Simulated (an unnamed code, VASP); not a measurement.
# One calculation of BN, two programs

```
B N
1.0
     0.00000    1.81300    1.81300
     1.81300    0.00000    1.81300
     1.81300    1.81300    0.00000
B N
1 1
Direct
  0.00000 0.00000 0.00000
  0.25000 0.25000 0.25000
```

Alike in both runs: task single point; functional LDA; k mesh 8 × 8 × 8; occupations gaussian, width 0.1 eV; no spin polarisation.

```csv
,VASP,unnamed code
version,VASP 6.6.1,unnamed code
potentials or method,"VASP PAW LDA potentials, release 64 (B, N), cutoff 600 eV","scalar-relativistic, plane waves, PAW"
valence electrons in the cell,8,8
```

```csv
,VASP,unnamed code,unnamed code less VASP
gap on the k mesh at the Fermi level (eV),4.33,4.34,+0.011
least direct gap on the mesh (eV),8.64,8.65,+0.007
pressure (GPa),-13.6,-14.4,-0.83
```

LDA's correlation is that of Perdew and Zunger in VASP and of Perdew and Wang (1992) in the unnamed code.

Run times:

|  | VASP | unnamed code |
| --- | --- | --- |
| wall time | not given | 0.22 s |
| run on | 1 core | 2 threads |
| processor | Intel Xeon Platinum 8488C (Sapphire Rapids) | Intel Xeon 6975P-C (Granite Rapids) |
| launch command | `mpirun -np 1 vasp_std > vasp.out` | `dft run input.yaml --threads 2 --pin off --max-ram 6144MiB --backend cpu --events-out ev --progress --plain --runs-dir out` |

Each run was timed once on a shared host, so it is rough. A run may also have computed things that aren't shown. The unnamed code was a development build. These times show the scale of the cost.
